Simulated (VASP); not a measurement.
# Sn (P-1) in VASP: single point with LDA

Aim: the single point of Sn with LDA.

Program: VASP 6.6.1. These are calculated values, not measurements. Logs are shortened: lines on timing, memory, paths and dates and some standing lists are left out, and cuts for length are marked.

## Step 1: The cell of the first run

The typed cell holds 4 atoms: a = 3.406 Å, b = 3.406 Å, c = 11.397 Å, α = 90.36°, β = 83.76°, γ = 119.08°.

## Step 2: Single point, LDA (the part above a cut slid along it)

Input file INCAR:

```
PREC     = Accurate       # precision mode
ENCUT    = 520            # plane-wave cutoff, eV
EDIFF    = 1E-7           # SCF threshold, eV
ISMEAR   = 0              # smearing method
SIGMA    = 0.15           # smearing width, eV
LREAL    = F              # projectors in reciprocal space
LASPH    = T              # aspherical terms in the spheres
NELM     = 80             # most SCF steps
ALGO     = Fast           # electronic algorithm
ISIF     = 2              # what is computed and relaxed
LWAVE    = F              # write WAVECAR
LCHARG   = F              # write CHGCAR
GGA      = CA             # functional
NBANDS   = 36             # bands
KPAR     = 4
```

Input file KPOINTS:

```
Automatic mesh
0
Gamma
  16 16 4
```

Input file POSCAR:

```
Sn
1.0
   -1.7265390000      1.7755470000     -2.3383420000
   -1.7265390000     -1.7755470000      2.3383420000
   -1.1510260000      9.4695840000      6.2355786667
Sn
4
Direct
    0.0000000000     -0.5833333333      0.8750000000
    0.2500000000      0.6666666667      0.1250000000
    0.5000000000      0.2500000000      0.3750000000
    0.7500000000     -0.1666666667      0.6250000000
```

Potentials or basis: VASP PAW LDA potentials, release 64 (Sn_d).

Run with:

```console
> cat potpaw_LDA.64/Sn_d/POTCAR > POTCAR
> mpirun -np 4 vasp_std > vasp.out
```

OUTCAR:

```text
PREC = Accurate
   ENCUT = 520
   EDIFF = 1E-7
   ISMEAR = 0
   LREAL = F
   LASPH = T
   NELM = 80
   ISIF = 2
   GGA = CA

 ion  position               nearest neighbor table
   1  0.000  0.417  0.875-   2 3.06   4 3.41   4 3.41   4 3.55   2 3.65
   2  0.250  0.667  0.125-   1 3.06   3 3.41   3 3.41   3 3.55   1 3.65
   3  0.500  0.250  0.375-   4 3.41   2 3.41   2 3.41   4 3.41   2 3.55   4 3.55
   4  0.750  0.833  0.625-   3 3.41   1 3.41   3 3.41   1 3.41   1 3.55   3 3.55

  LATTYP: Found a triclinic cell.
 ALAT       =     3.4060750692
 B/A-ratio  =     1.0000000000
 C/A-ratio  =     3.3459347315
 COS(alpha) =     0.0063240970
 COS(beta)  =     0.1087160027
 COS(gamma) =     0.4861050494

  Lattice vectors:

 A1 = (   1.7265390000,  -1.7755470000,   2.3383420000)
 A2 = (  -1.7265390000,  -1.7755470000,   2.3383420000)
 A3 = (   1.1510260000,  -9.4695840000,  -6.2355786667)

Analysis of symmetry for initial positions (statically):
=====================================================================
 Subroutine PRICEL returns:
 Original cell was already a primitive cell.

 Routine SETGRP: Setting up the symmetry group for a
 triclinic supercell.

 Subroutine GETGRP returns: Found  2 space group operations
 (whereof  1 operations were pure point group operations)
 out of a pool of  2 trial point group operations.

The static configuration has the point symmetry C_1 .
 The point group associated with its full space group is S_2 .

Analysis of symmetry for dynamics (positions and initial velocities):
=====================================================================
 Subroutine PRICEL returns:
 Original cell was already a primitive cell.

 Routine SETGRP: Setting up the symmetry group for a
 triclinic supercell.

 Subroutine GETGRP returns: Found  2 space group operations
 (whereof  1 operations were pure point group operations)
 out of a pool of  2 trial point group operations.

The dynamic configuration has the point symmetry C_1 .
 The point group associated with its full space group is S_2 .

 Subroutine INISYM returns: Found  2 space group operations
 (whereof  1 operations are pure point group operations),
 and found     1 'primitive' translations

----------------------------------------------------------------------------------------

                                     Primitive cell

  volume of cell :     114.6929

  direct lattice vectors                    reciprocal lattice vectors
    -1.726539000  1.775547000 -2.338342000    -0.289596702  0.070400840 -0.160370040
    -1.726539000 -1.775547000  2.338342000    -0.289596702 -0.117334733  0.124732253
    -1.151026000  9.469584000  6.235578667     0.000000000  0.070400840  0.053456680

  length of vectors
     3.406075069  3.406075069 11.396504872     0.338439179  0.336439927  0.088396238

  position of ions in fractional coordinates (direct lattice)
     0.000000000  0.416666667  0.875000000
     0.250000000  0.666666667  0.125000000
     0.500000000  0.250000000  0.375000000
     0.750000000  0.833333333  0.625000000

  ion indices of the primitive-cell ions
   primitive index   ion index
                 1           1
                 2           2
                 3           3
                 4           4

----------------------------------------------------------------------------------------

 KPOINTS: Automatic mesh

Automatic generation of k-mesh.
 Grid dimensions read from file:
 generate k-points for:   16   16    4

 Generating k-lattice:

  Cartesian coordinates                     Fractional coordinates (reciprocal lattice)
    -0.018099794  0.004400052 -0.010023127     0.062500000  0.000000000  0.000000000
    -0.018099794 -0.007333421  0.007795766     0.000000000  0.062500000  0.000000000
     0.000000000  0.017600210  0.013364170    -0.000000000  0.000000000  0.250000000

  Length of vectors
     0.021152449  0.021027495  0.022099059

  Shift w.r.t. Gamma in fractional coordinates (k-lattice)
     0.000000000  0.000000000  0.000000000

 Subroutine IBZKPT returns following result:
 ===========================================

 Found    516 irreducible k-points:

 Following reciprocal coordinates:
            Coordinates               Weight
  0.000000  0.000000  0.000000      1.000000
  0.062500  0.000000  0.000000      2.000000
  0.125000  0.000000  0.000000      2.000000
  0.187500  0.000000  0.000000      2.000000
  0.250000  0.000000  0.000000      2.000000
  0.312500  0.000000  0.000000      2.000000
[... 16 lines left out ...]
 -0.187500  0.062500 -0.000000      2.000000
 -0.125000  0.062500 -0.000000      2.000000
 [... further k-points ...]
   k-points           NKPTS =    516   k-points in BZ     NKDIM =    516   number of bands    NBANDS=     36
   number of dos      NEDOS =    301   number of ions     NIONS =      4
   total plane-waves  NPLWV =  70560
   dimension x,y,z NGX =    28 NGY =   28 NGZ =   90
   dimension x,y,z NGXF=    56 NGYF=   56 NGZF=  180
   ions per type =               4
   NGX,Y,Z   is equivalent  to a cutoff of  13.67, 13.67, 13.13 a.u.
   NGXF,Y,Z  is equivalent  to a cutoff of  27.33, 27.33, 26.26 a.u.
 SYSTEM =  unknown system
   PREC   = accura    normal or accurate (medium, high low for compatibility)
   ISTART =      0    job   : 0-new  1-cont  2-samecut
   ICHARG =      2    charge: 1-file 2-atom 10-const
   ISPIN  =      1    spin polarized calculation?
   LNONCOLLINEAR =      F non collinear calculations
   LSORBIT =      F    spin-orbit coupling
   LASPH  =      T    aspherical Exc in radial PAW
   ENCUT  =  520.0 eV  38.22 Ry    6.18 a.u.   6.33  6.33 21.19*2*pi/ulx,y,z
   NELM   =     80;   NELMIN=  2; NELMDL= -5     # of ELM steps
   EDIFF  = 0.1E-06   stopping-criterion for ELM
   LREAL  =      F    real-space projection
   EDIFFG = 0.1E-05   stopping-criterion for IOM
   NSW    =      0    number of steps for IOM
   IBRION =     -1    ionic relax: 0-MD 1-quasi-New 2-CG
   NFREE  =      0    steps in history (QN), initial steepest desc. (CG)
   ISIF   =      2    stress and relaxation
   ISYM   =      2    0-nonsym 1-usesym 2-fastsym
   POTIM  = 0.5000    time-step for ionic-motion
   TEBEG  =    0.0;   TEEND  =   0.0 temperature during run
   PSTRESS=    0.0 pullay stress
   NELECT =      56.0000    total number of electrons
   NUPDOWN=      -1.0000    fix difference up-down
   EMIN   =  10.00;   EMAX   =-10.00  energy-range for DOS
   EFERMI =   0.00;   METHOD = LEGACY
   ISMEAR =     0;   SIGMA  =   0.15  broadening in eV -4-tet -1-fermi 0-gaus
   EFERMI_NEDOS =   21; number of points for ismear=-14 and -15
   IALGO  =     68    algorithm
   IMIX   =      4    mixing-type and parameters
     AMIX     =   0.40;   BMIX     =  1.00
     AMIX_MAG =   1.60;   BMIX_MAG =  1.00
  volume/ion in A,a.u.               =      28.67       193.50
  Fermi-wavevector in a.u.,A,eV,Ry     =   1.289116  2.436076 22.610433  1.661820
  Thomas-Fermi vector in A             =   2.421028
   LORBIT       =      0    0 simple, 1 ext, 2 COOP (PROOUT), +10 PAW based schemes
   GGA     = CA    functional components
   LHFCALC =     F    Hartree Fock is set to
   AEXX    =    0.0000 exact exchange contribution
   IVDW    =     0    specifies the selected vdW correction
   LEPSILON=     F    determine dielectric tensor
   LRPA    =     F    only Hartree local field effects (RPA)
 non-spin polarized calculation
 RMM-DIIS sequential band-by-band and
 Gauss-broadening in eV      SIGMA  =   0.15
  energy-cutoff  :      520.00
  volume of cell :      114.69
 maximum number of plane-waves:      3119
 NGX is ok and might be reduce to    28

 number of electron      55.9999983 magnetization

 Free energy of the ion-electron system (eV)
  ---------------------------------------------------
  ext. energy  EPLUGINS =         0.00000000
  ---------------------------------------------------
  free energy    TOTEN  =       -17.57075742 eV

  energy without entropy =      -17.54545400  energy(sigma->0) =      -17.55810571

 E-fermi :   7.2132     XC(G=0): -10.3477

 val. band max:        7.2126326899   @ k =   0.2500   0.2500   0.2500
 cond. band min:       7.2183741620   @ k =   0.3125   0.2500   0.5000
 fundamental gap:      0.0057414721
 Fermi energy:         7.2132069505

 k-point     1 :       0.0000    0.0000    0.0000
  band No.  band energies     occupation
      1     -14.2599      2.00000
      2     -14.2371      2.00000
      3     -14.2303      2.00000
      4     -14.2283      2.00000
      5     -14.2229      2.00000
      6     -14.2134      2.00000
[... 28 lines left out ...]
     35      14.2295      0.00000
     36      14.5628      0.00000

 k-point     2 :       0.0625    0.0000    0.0000
  band No.  band energies     occupation
      1     -14.2590      2.00000
      2     -14.2378      2.00000
      3     -14.2298      2.00000
      4     -14.2269      2.00000
      5     -14.2203      2.00000
      6     -14.2100      2.00000
[... 28 lines left out ...]
     35      14.2492      0.00000
     36      14.5121      0.00000

 k-point     3 :       0.1250    0.0000    0.0000
  band No.  band energies     occupation
      1     -14.2574      2.00000
      2     -14.2428      2.00000
      3     -14.2296      2.00000
      4     -14.2230      2.00000
      5     -14.2124      2.00000
      6     -14.2006      2.00000
[... 28 lines left out ...]
     35      14.0439      0.00000
     36      14.3850      0.00000
[... 742 lines left out ...]
 k-point    23 :      -0.1875    0.0625   -0.0000
  band No.  band energies     occupation
      1     -14.2544      2.00000
      2     -14.2430      2.00000
      3     -14.2259      2.00000
      4     -14.2207      2.00000
      5     -14.2093      2.00000
      6     -14.2011      2.00000
[... 28 lines left out ...]
     35      13.6551      0.00000
     36      14.3985      0.00000

 k-point    24 :      -0.1250    0.0625   -0.0000
  band No.  band energies     occupation
      1     -14.2555      2.00000
      2     -14.2364      2.00000
      3     -14.2275      2.00000
      4     -14.2217      2.00000
      5     -14.2149      2.00000
      6     -14.2065      2.00000
[... 28 lines left out ...]
     35      13.9011      0.00000
     36      14.4963      0.00000

 [... further k-points ...]

------------------------ aborting loop because EDIFF is reached ----------------------------------------

  FORCE on cell =-STRESS in cart. coord.  units (eV):
  Direction    XX          YY          ZZ          XY          YZ          ZX
  --------------------------------------------------------------------------------------
  -------------------------------------------------------------------------------------
  Total       -3.5115923     -3.2368779     -3.3629247     -0.0869687      0.3192169     -0.2190632
  in kB      -49.0544135    -45.2168515    -46.9776348     -1.2148899      4.4592301     -3.0601554
  external PRESSURE =     -47.0829666 kB  Pullay stress =       0.0000000 kB

 VOLUME and BASIS-vectors are now :
 -----------------------------------------------------------------------------
  energy-cutoff  :      520.00
  volume of cell :      114.69
      direct lattice vectors                 reciprocal lattice vectors
    -1.726539000  1.775547000 -2.338342000    -0.289596702  0.070400840 -0.160370040
    -1.726539000 -1.775547000  2.338342000    -0.289596702 -0.117334733  0.124732253
    -1.151026000  9.469584000  6.235578667     0.000000000  0.070400840  0.053456680

 POSITION                                       TOTAL-FORCE (eV/Angst)
 -----------------------------------------------------------------------------------
     -1.72654      7.54607      6.43044         0.063665     -0.197620     -0.133244
     -1.72654      0.44389      1.75376        -0.063665      0.197620      0.133244
     -1.72654      3.99498      1.75376        -0.026654      0.017874     -0.006687
     -3.45308      5.77053      4.09210         0.026654     -0.017874      0.006687
 -----------------------------------------------------------------------------------
    total drift:                                0.000025      0.000001     -0.000011

  FREE ENERGIE OF THE ION-ELECTRON SYSTEM (eV)
  ---------------------------------------------------
  free  energy   TOTEN  =       -17.5707574241 eV

  energy  without entropy=      -17.5454540042  energy(sigma->0) =      -17.55810571
```

It took 23 min on 4 MPI ranks of Oxide Virtual Turin-like, shared host; peak memory 1.3 GiB.

Results:

| Property | Result |
| --- | --- |
| Free energy | -17.5708 eV |
| Pressure | -4.7 GPa |
| Largest force | 0.247 eV/Å |
| Band gap on the k mesh | zero (bands 28 and 29 overlap by 7.10 eV) |

Forces on the atoms (eV/Å):
```
Sn   0.064 -0.198 -0.133
Sn  -0.064  0.198  0.133
Sn  -0.027  0.018 -0.007
Sn   0.027 -0.018  0.007
```

Stress tensor (GPa, compression positive):
```
-4.91 -0.12 -0.31
-0.12 -4.52  0.45
-0.31  0.45 -4.70
```

Caveat: the cell differs from its parent crystal (the part above a cut slid along it); the cell stands under tension; spin-orbit coupling is left out, which moves the levels of the heavy elements.
